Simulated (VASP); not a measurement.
# NaH3 (C2/m) in VASP: further runs, part 2 of 2

VASP 6.6.1. The steps go on from the part before.

### Step 3. Single point, PBE+D4

This run uses another cell than the first one, of 13.79 Å³/atom.

File INCAR:

```
  ALGO = Normal
  EDIFF = 1E-6
  ENCUT = 500
  GGA = PE
  GGA_COMPAT = F
  ISIF = 2
  ISMEAR = 0
  IVDW = 13
  LASPH = T
  LCHARG = F
  LREAL = F
  LWAVE = F
  NBANDS = 13
  NELM = 120
  PREC = Accurate
  SIGMA = 0.02
```

File KPOINTS:

```
k-points
0
Gamma
  8 8 4
```

File POSCAR:

```
NaH3
1.0
    2.2834978200     -2.2761667452      0.0183931999
    2.2834978200      2.2761667452      0.0183931999
   -1.9047250084      0.0000000000      5.2914606546
Na H
1 3
Direct
    0.0000000000      0.0000000000      0.0000000000
    0.5000000000      0.5000000000      0.0000000000
    0.9183483642      0.9183483642      0.4529059837
    0.0816516358      0.0816516358      0.5470940163
```

Potentials or basis: VASP PAW PBE potentials, release 64 (Na_pv, H).

On the command line:

```sh
$ cat potpaw_PBE.64/Na_pv/POTCAR potpaw_PBE.64/H/POTCAR > POTCAR
$ mpirun -np 1 vasp_std > vasp.out
```

OUTCAR:

```text
EDIFF = 1E-6
   ENCUT = 500
   GGA = PE
   ISIF = 2
   ISMEAR = 0
   IVDW = 13
   LASPH = T
   LREAL = F
   NELM = 120
   PREC = Accurate

 ion  position               nearest neighbor table
   1  0.000  0.000  0.000-
   2  0.500  0.500  0.000-
   3  0.918  0.918  0.453-   4 0.76
   4  0.082  0.082  0.547-   3 0.76

  LATTYP: Found a base centered monoclinic cell.
 ALAT       =     4.5671437918
 B/A-ratio  =     0.9967572071
 C/A-ratio  =     1.2313683172
 COS(beta)  =    -0.3310983292

  Lattice vectors:

 A1 = (   2.2834978200,  -2.2761667452,   0.0183931999)
 A2 = (   2.2834978200,   2.2761667452,   0.0183931999)
 A3 = (  -1.9047250084,   0.0000000000,   5.2914606546)

Analysis of symmetry for initial positions (statically):
=====================================================================
 Subroutine PRICEL returns:
 Original cell was already a primitive cell.

 Routine SETGRP: Setting up the symmetry group for a
 base centered monoclinic supercell.

 Subroutine GETGRP returns: Found  4 space group operations
 (whereof  4 operations were pure point group operations)
 out of a pool of  4 trial point group operations.

The static configuration has the point symmetry C_2h.

Analysis of symmetry for dynamics (positions and initial velocities):
=====================================================================
 Subroutine PRICEL returns:
 Original cell was already a primitive cell.

 Routine SETGRP: Setting up the symmetry group for a
 base centered monoclinic supercell.

 Subroutine GETGRP returns: Found  4 space group operations
 (whereof  4 operations were pure point group operations)
 out of a pool of  4 trial point group operations.

[... 129 lines left out ...]
   GGA     = PE    functional components
   LHFCALC =     F    Hartree Fock is set to
   AEXX    =    0.0000 exact exchange contribution
   IVDW    =    13    specifies the selected vdW correction
   LEPSILON=     F    determine dielectric tensor
   LRPA    =     F    only Hartree local field effects (RPA)
 non-spin polarized calculation
 Gauss-broadening in eV      SIGMA  =   0.02
  energy-cutoff  :      500.00
  volume of cell :       55.17
 maximum number of plane-waves:      1422
   NGX = 11   NGY = 11   NGZ = 21

 number of electron      10.0000003 magnetization

 Free energy of the ion-electron system (eV)
  ---------------------------------------------------
  ext. energy  EPLUGINS =         0.00000000
  ---------------------------------------------------
  free energy    TOTEN  =       -11.63951169 eV

  energy without entropy =      -11.63951169  energy(sigma->0) =      -11.63951169

 E-fermi :  -1.5687     XC(G=0):  -6.4227

 val. band max:       -1.6498121007   @ k =   0.5000   0.5000   0.0000
 cond. band min:       1.3423858979   @ k =   0.5000  -0.0000   0.5000
 fundamental gap:      2.9921979985
 Fermi energy:        -1.5686676084

 k-point     1 :       0.0000    0.0000    0.0000
  band No.  band energies     occupation
      1     -24.5508      2.00000
      2     -24.3942      2.00000
      3     -24.3922      2.00000
      4      -8.8939      2.00000
      5      -3.9034      2.00000
      6       1.5873      0.00000
      7       5.8668      0.00000
      8       8.6386      0.00000
      9      10.0379      0.00000
     10      10.5506      0.00000
     11      11.3338      0.00000
     12      11.7042      0.00000
     13      12.1657      0.00000
[... 354 lines left out ...]
  band No.  band energies     occupation
      1     -24.5466      2.00000
      2     -24.4363      2.00000
      3     -24.3893      2.00000
      4      -8.4935      2.00000
      5      -3.7336      2.00000
      6       2.9702      0.00000
      7       4.4897      0.00000
      8       5.4575      0.00000
      9       9.0311      0.00000
     10       9.4954      0.00000
     11      11.0533      0.00000
     12      11.9286      0.00000
     13      13.0280      0.00000

 [... further k-points ...]

------------------------ aborting loop because EDIFF is reached ----------------------------------------

  DFT-D4 for vdW energy calculation

  Edisp (eV):   -0.14529

  FORCE on cell =-STRESS in cart. coord.  units (eV):
  Direction    XX          YY          ZZ          XY          YZ          ZX
  --------------------------------------------------------------------------------------
  -------------------------------------------------------------------------------------
  Total      -0.05809    -0.04922    -0.07689     0.00000     0.00000    -0.00220
  in kB      -1.68719    -1.42963    -2.23310     0.00000     0.00000    -0.06381
  external pressure =       -1.78 kB  Pullay stress =        0.00 kB

 VOLUME and BASIS-vectors are now :
 -----------------------------------------------------------------------------
  energy-cutoff  :      500.00
  volume of cell :       55.17
      direct lattice vectors                 reciprocal lattice vectors
     2.283497820 -2.276166745  0.018393200     0.218329297 -0.219667562  0.078590261
     2.283497820  2.276166745  0.018393200     0.218329297  0.219667562  0.078590261
    -1.904725008  0.000000000  5.291460655    -0.001517832  0.000000000  0.188437373

 POSITION                                       TOTAL-FORCE (eV/Angst)
 -----------------------------------------------------------------------------------
      0.00000      0.00000      0.00000         0.000000      0.000000      0.000000
      2.28350      0.00000      0.01839         0.000000     -0.000000      0.000000
      3.33143      0.00000      2.43032         0.000886     -0.000000      0.001606
     -0.66916      0.00000      2.89793        -0.000886     -0.000000     -0.001606
 -----------------------------------------------------------------------------------
    total drift:                               -0.000000     -0.000000     -0.000000

  FREE ENERGIE OF THE ION-ELECTRON SYSTEM (eV)
  ---------------------------------------------------
  free  energy   TOTEN  =       -11.7847993322 eV

  energy  without entropy=      -11.7847993322  energy(sigma->0) =      -11.78479933
```

stdout:

```text
POSCAR found type information on POSCAR NaH
 POSCAR found :  2 types and       4 ions
 scaLAPACK will be used
 LDA part: xc-table for (Slater+PW92), standard interpolation
 POSCAR, INCAR and KPOINTS ok, starting setup
 FFT: planning ... GRIDC
 FFT: planning ... GRID_SOFT
 FFT: planning ... GRID
 WAVECAR not read
 entering main loop
```

Run time: 30 s. Hardware: 1 thread of Intel Xeon 8481C, shared host; peak memory 0.18 GiB.

What came out:

| Property | Result |
| --- | --- |
| Free energy | -11.7848 eV |
| Pressure | -0.2 GPa |
| Band gap on the k mesh | 2.99 eV (least direct gap 3.88 eV) |
| Dispersion energy per atom | -0.036 eV |

A k mesh can miss the band edges.
